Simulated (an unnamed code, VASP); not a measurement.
One calculation of CdS, two programs

```xyz
2
Lattice="0.0000 2.9930 2.9456 2.9930 0.0000 2.9456 2.9930 2.9930 0.0000" Properties=species:S:1:pos:R:3 pbc="T T T"
Cd    0.0000    0.0000    0.0000
S     1.4965    1.4965    1.4728
```

Change from the starting cell: strained cell.

Alike in both runs: functional PBE; k mesh 8 × 8 × 8; occupations gaussian, width 0.02 eV; no spin polarisation.

The unnamed code relaxed the structure, and its values are those at the end. VASP's run is a single point on that final structure, the one shown.

```csv
,VASP,unnamed code
version,VASP 6.6.1,unnamed code
potentials or method,"VASP PAW PBE potentials, release 64 (Cd, S)","scalar-relativistic, plane waves, PAW"
plane-wave cutoff (eV),500,420
valence electrons in the cell,18,26
```

VASP gave:

```
gap on the k mesh at the Fermi level (eV) : 0.98
least direct gap on the mesh (eV)         : 0.98
pressure (GPa)                            : -0.5
```

**Question.** Which values does the unnamed code return?

**Answer.** gap on the k mesh at the Fermi level (eV): 0.98; least direct gap on the mesh (eV): 0.98; pressure (GPa): -0.7.

VASP's potentials hold 18 valence electrons a cell and the unnamed code's 26, so a difference there can come from the potentials and not from the codes. The unnamed code's warnings: stress scf threshold loose.

Cost of the runs:

- unnamed code: 1.3 s of wall time on 4 threads of an Arm Neoverse V2, started by `dft run input.yaml --threads 4 --pin off --max-ram 10240MiB --backend cpu --events-out ev --progress --plain --runs-dir out`.

Each run was timed once on a shared host, so it is rough. The unnamed code's time covers its whole relaxation. The unnamed code was a development build. These times show the scale of the cost.
